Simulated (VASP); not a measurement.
LaB6:

```xyz
7
Lattice="4.4848 0.0000 0.0000 0.0000 4.4848 0.0000 0.0000 0.0000 4.4848" Properties=species:S:1:pos:R:3 pbc="T T T"
La    0.0000    0.0000    0.0000
B     0.0000    2.2424    2.2424
B     2.2424    0.0000    2.2424
B     2.2424    2.2424    0.0000
B     2.2424    0.0000    0.0000
B     0.0000    2.2424    0.0000
B     0.0000    0.0000    2.2424
```

The cell was generated, and may not be a known phase.

- Program: VASP 6.6.1
- Task: relaxation of cell and atoms
- Functional: PBE
- Potentials or basis: VASP PAW PBE potentials, release 64 (La, B)
- Cutoff: 500 eV
- k mesh: 4 × 4 × 4
- Occupations: gaussian, width 0.2 eV
- Spin: no spin polarisation

At the start: pressure -11.7 GPa; volume 12.89 Å³/atom.

How do energy, volume and symmetry change on relaxing?

Over 3 steps the energy falls by 75.7 meV/atom and the volume is 11.08 Å³/atom (-14.1 %); space group Pm-3m (No. 221, to 0.1 Å) before and after.

The path:
| step | energy change (eV) | largest force (eV/Å) | pressure (GPa) | volume (Å³) |
| --- | --- | --- | --- | --- |
| 1 | 0.0000 | 0.0000 | -11.67 | 90.21 |
| 2 | -0.5252 | 0.0000 | -1.35 | 78.50 |
| 3 | -0.5296 | 0.0000 | -0.07 | 77.53 |

Final structure:
```
La B
1.0
     4.26399    0.00000    0.00000
     0.00000    4.26399    0.00000
     0.00000    0.00000    4.26399
La B
1 6
Direct
  0.00000 0.00000 0.00000
  0.00000 0.50000 0.50000
  0.50000 0.00000 0.50000
  0.50000 0.50000 0.00000
  0.50000 0.00000 0.00000
  0.00000 0.50000 0.00000
  0.00000 0.00000 0.50000
```

Caveat: an odd number of electrons without spin polarisation forces a metal; a magnetic or distorted state may lie lower.

Timing: the PBE cell relaxation behind this (7 atoms in its input) took 75 s on one MPI rank of Intel Xeon (Emerald Rapids). Launch command: `mpirun -np 1 vasp_std > vasp.out`. The host was shared with other jobs.
